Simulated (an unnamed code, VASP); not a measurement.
# SrTiO3: VASP beside the unnamed code

```xyz
5
Lattice="3.9364 0.0000 0.0000 0.0000 3.9364 0.0000 0.0000 0.0000 3.9364" Properties=species:S:1:pos:R:3 pbc="T T T"
Sr    0.1996    0.0000    0.0000
Ti    1.7886    1.9682    1.9682
O    -0.1568    1.9682    1.9682
O     1.7688    0.0000    1.9682
O     1.7688    1.9682    0.0000
```

Change from the starting cell: mode 1 frozen in at -0.077 Å and mode 7 at +0.230 Å (largest displacements).

Alike in both runs: task single point; functional PBE; k mesh 8 × 8 × 8; occupations gaussian, width 0.05 eV; no spin polarisation.

|  | VASP | unnamed code |
| --- | --- | --- |
| version | VASP 6.6.1 | unnamed code |
| potentials or method | VASP PAW PBE potentials, release 64 (Sr_sv, Ti_sv, O) | scalar-relativistic, plane waves, PAW |
| plane-wave cutoff (eV) | 520 | 520 |
| valence electrons in the cell | 40 | 40 |

The unnamed code gave:

| Item | Value |
| --- | --- |
| gap on the k mesh at the Fermi level (eV) | 1.74 |
| least direct gap on the mesh (eV) | 2.11 |
| pressure (GPa) | 3.5 |
| traceless stress, the component that is largest in VASP (GPa) | -0.49 |
| rms of the force components (eV/Å) | 0.469 |

**Question.** Estimate VASP's values.

**Answer.** gap on the k mesh at the Fermi level (eV): 1.71; least direct gap on the mesh (eV): 2.09; pressure (GPa): 4.2; traceless stress, the component that is largest in VASP (GPa): -0.51; rms of the force components (eV/Å): 0.489.

Atom by atom the forces differ by 0.022 eV/Å (rms over components).

Cost of the runs:

- unnamed code: 16 s of wall time on 2 threads of an Arm Neoverse N1, started by `dft run input.yaml --threads 2 --pin off --max-ram 4096MiB --backend cpu --events-out ev --progress --plain --runs-dir out`.

Each time is that of a single run on a host shared with other jobs, which can slow it. A run may also have computed things that aren't shown. The unnamed code was a development build. These times show the scale of the cost.
